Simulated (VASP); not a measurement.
## TePtSe: single point with r2SCAN

The system is TePtSe, a slab with vacuum.

```
Pt Se Te
1.0
     3.96509    0.00000    0.00000
    -1.98255    3.43387    0.00000
     0.00000    0.00000   18.71440
Pt Se Te
1 1 1
Cartesian
  0.0000 0.0000 9.4121
  0.0000 2.2892 10.7144
  1.9825 1.1446 8.0000
```

This cell differs from its parent crystal: plane stretched by 1.03.

- Program: VASP 6.6.1
- Task: single point
- Functional: r2SCAN
- Potentials or basis: VASP PAW PBE potentials, release 64 (Pt, Se, Te)
- Cutoff: 440 eV
- k mesh: 9 × 9 × 1
- Occupations: fermi-dirac, width 0.02 eV
- Spin: no spin polarisation
- Dipole correction: yes
- Further INCAR settings: ALGO = Normal; EDIFF = 1e-06; NBANDS = 18

```yaml
Largest_force: 0.702 eV/Å
Band_gap_on_the_k_mesh: 1.20 eV (least direct gap 1.27 eV)
```

Forces in eV/Å, atoms in the order of the input:
```
Pt   0.000  0.000 -0.162
Se   0.000  0.000 -0.540
Te   0.000  0.000  0.702
```

Levels at points of the mesh, in eV from the valence-band top:
```csv
k point,band 9,band 10,band 11,band 12,band 13,band 14
"(0.00, 0.00, 0.00)",-0.38,0.00,0.00,2.70,2.70,4.48
```

It took 5.6 min on 1 thread of Intel Xeon 8259CL, on a shared host, peak memory 0.34 GiB.

Caveat: the cell differs from its parent crystal (plane stretched by 1.03); the PAW data sets were made with another functional, which shifts forces and pressure a little; spin-orbit coupling is left out, which moves the levels of the heavy elements.
